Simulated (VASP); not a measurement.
Wanted: the native input for a VASP 6.6.1 run.

```yaml
Task: relaxation of cell and atoms
Functional: HSE06
Potentials_or_basis: VASP PAW PBE potentials, release 64 (B, N)
Cutoff: 600 eV
k_mesh: 9 × 9 × 4
Occupations: fermi-dirac, width 0.02 eV
Spin: no spin polarisation
Dipole_correction: no
Grid_for_exact_exchange_PRECFOCK: Normal
Further_INCAR_settings: ALGO = Normal; EDIFF = 1e-07; IBRION = 2; EDIFFG = -0.005; NSW = 80; ISIF = 3
Share_of_exact_exchange: 0.25
Screening_parameter: 0.2079 1/Å
```

Crystal: BN.

```xyz
4
Lattice="2.5440 0.0000 0.0000 -1.2720 2.2031 0.0000 0.0000 0.0000 4.2078" Properties=species:S:1:pos:R:3 pbc="T T T"
B     0.0000    1.4688    0.0009
B     1.2720    0.7344    2.1048
N     0.0000    1.4688    1.5771
N     1.2720    0.7344    3.6810
```

These files were run (other wordings do the same):

POSCAR

```
BN
1.0
    2.5439500113      0.0000000000      0.0000000000
   -1.2719750056      2.2031253357      0.0000000000
    0.0000000000      0.0000000000      4.2078152881
B N
2 2
Direct
    0.3333333333      0.6666666667      0.0002034636
    0.6666666667      0.3333333333      0.5002034636
    0.3333333333      0.6666666667      0.3747965364
    0.6666666667      0.3333333333      0.8747965364
```

INCAR.step1

```
SYSTEM = BN
ALGO = Normal ; EDIFF = 1E-5
EDIFFG = -0.005 ; ENCUT = 600
GGA = PE ; GGA_COMPAT = .FALSE.
IBRION = 2 ; ISIF = 3
ISMEAR = -1 ; KPAR = 4
LASPH = .TRUE. ; LCHARG = .FALSE.
LREAL = .FALSE. ; LWAVE = .TRUE.
NBANDS = 16 ; NELM = 120
NELMIN = 4 ; NSW = 100
PREC = Accurate ; SIGMA = 0.02
```

INCAR.step2

```
SYSTEM = BN
ALGO = Normal ; EDIFF = 1E-7
EDIFFG = -0.005 ; ENCUT = 600
GGA = PE ; GGA_COMPAT = .FALSE.
HFSCREEN = 0.2079 ; IBRION = 2
ISIF = 3 ; ISMEAR = -1
ISTART = 1 ; KPAR = 4
LASPH = .TRUE. ; LCHARG = .FALSE.
LHFCALC = .TRUE. ; LREAL = .FALSE.
LWAVE = .FALSE. ; NELM = 120
NELMIN = 4 ; NSW = 80
PREC = Accurate ; PRECFOCK = Normal
SIGMA = 0.02
```

KPOINTS

```
k-points
0
G
  9 9 4
  0 0 0
```

Potentials or basis: VASP PAW PBE potentials, release 64 (B, N).

Run with:

```console
$ cat potpaw_PBE.64/B/POTCAR potpaw_PBE.64/N/POTCAR > POTCAR
$ cp INCAR.step1 INCAR
$ mpirun -np 4 vasp_std > vasp.out
$ cp INCAR.step2 INCAR
$ mpirun -np 4 vasp_std > vasp.out
```

It gave:

```json
{
 "Relaxed volume": "5.84 Å³/atom",
 "Relaxed cell": "a = 2.536 Å, b = 2.536 Å, c = 4.192 Å, α = 90.00°, β = 90.00°, γ = 120.00°",
 "Space group after relaxing (to 0.1 Å)": "P6_3mc (No. 186)",
 "Energy gained by relaxing": "0.8 meV/atom",
 "Ionic steps": "6",
 "Pressure after relaxing": "0.0 GPa",
 "Band gap on the k mesh": "6.50 eV (least direct gap 10.00 eV)"
}
```

Caveat: the structure was generated, so it needn't be the stable form of BN; the PAW data sets were made with another functional, which shifts forces and pressure a little.

Wall time 34 min on 4 MPI ranks on Intel(R) Xeon(R) 6975P-C (Granite Rapids), on a shared host, peak memory 0.24 GiB a rank.
